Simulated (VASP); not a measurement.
## Fe: single point with r2SCAN

Fe:

```xyz
1
Lattice="-1.2933 1.2933 1.2933 1.2933 -1.2933 1.2933 1.2933 1.2933 -1.2933" Properties=species:S:1:pos:R:3 pbc="T T T"
Fe    0.0000    0.0000    0.0000
```

```json
{
  "Program": "VASP 6.6.1",
  "Task": "single point",
  "Functional": "r2SCAN",
  "Potentials or basis": "VASP PAW PBE potentials, release 64 (Fe)",
  "Cutoff": "660 eV",
  "k mesh": "14 × 14 × 14",
  "Occupations": "fermi-dirac, width 0.05 eV",
  "Spin": "no spin polarisation"
}
```

* Pressure: 69.2 GPa
* Band gap on the k mesh: zero (bands 4 and 5 overlap by 2.66 eV)

Levels at points of the mesh, in eV from the Fermi level:
```
           k point  band 1  band 2  band 3  band 4  band 5  band 6  band 7  band 8  band 9
(0.00, 0.00, 0.00)  -10.61   -2.52   -2.52   -2.52   -0.05   -0.05   28.85   28.85   28.85
(0.50, 0.00, 0.00)   -6.55   -4.32   -0.07    0.34    0.46    1.75   11.00   21.60   26.49
(0.50, 0.50, 0.50)   -6.44   -6.44    1.31    1.31    1.31   12.78   12.78   12.78   19.70
```

It took 46 s on 1 thread of Intel(R) Xeon(R) Processor (Emerald Rapids), with other jobs on the host, peak memory 0.14 GiB.

Caveat: the cell stands under pressure; the PAW data sets were made with another functional, which shifts forces and pressure a little; the run has no spin polarisation. Spin polarisation is off, so any magnetic state and its effect on volume and gap are missing.
